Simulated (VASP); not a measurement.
Wanted: the native input for a VASP 6.6.1 run.

- Task: single point
- Functional: r2SCAN
- Potentials or basis: VASP PAW PBE potentials, release 64 (Y_sv, N)
- Cutoff: 660 eV
- k mesh: 8 × 8 × 8
- Occupations: gaussian, width 0.01 eV
- Spin: no spin polarisation
- Dipole correction: no
- Further INCAR settings: ALGO = Normal; EDIFF = 1e-06; NBANDS = 15

The system is YN.

```
Y N
1.0
     0.00000    2.63372    2.63372
     2.63372    0.00000    2.63372
     2.63372    2.63372    0.00000
Y N
1 1
Direct
  0.00000 0.00000 0.00000
  0.25000 0.25000 0.25000
```

One way to write it, as run:

POSCAR

```
YN
1.0
    0.0000000000      2.6337218759      2.6337218759
    2.6337218759      0.0000000000      2.6337218759
    2.6337218759      2.6337218759      0.0000000000
Y N
1 1
Direct
    0.0000000000      0.0000000000      0.0000000000
    0.2500000000      0.2500000000      0.2500000000
```

INCAR.step1

```
SYSTEM = YN
PREC = Accurate ; ENCUT = 660
ISMEAR = 0 ; SIGMA = 0.01
LREAL = .False. ; LASPH = .True.
NELM = 120 ; NBANDS = 15
GGA = PE ; ALGO = Normal
EDIFF = 1E-5 ; LWAVE = .True.
LCHARG = .False. ; GGA_COMPAT = .False.
```

INCAR.step2

```
SYSTEM = YN
PREC = Accurate ; ENCUT = 660
EDIFF = 1E-6 ; ISMEAR = 0
SIGMA = 0.01 ; LREAL = .False.
LASPH = .True. ; NELM = 120
ALGO = Normal ; ISIF = 2
LWAVE = .False. ; LCHARG = .False.
METAGGA = R2SCAN ; LMIXTAU = .True.
NBANDS = 15 ; ISTART = 1
GGA_COMPAT = .False.
```

KPOINTS

```
Automatic mesh
0
Gamma
  8 8 8
  0 0 0
```

Potentials or basis: VASP PAW PBE potentials, release 64 (Y_sv, N).

Launch:

```sh
$ cat potpaw_PBE.64/Y_sv/POTCAR potpaw_PBE.64/N/POTCAR > POTCAR
$ cp INCAR.step1 INCAR
$ mpirun -np 1 vasp_std > vasp.out
$ cp INCAR.step2 INCAR
$ mpirun -np 1 vasp_std > vasp.out
```

Results of the run:

| Property | Result |
| --- | --- |
| Pressure | 0.0 GPa |
| Band gap on the k mesh | 2.52 eV (least direct gap 2.58 eV) |

Caveat: the structure was generated, so it needn't be the stable form of YN; the PAW data sets were made with another functional, which shifts forces and pressure a little.

Run time: 2.6 min on 1 thread of AMD EPYC 7R13, with other jobs on the host, peak memory 0.21 GiB.
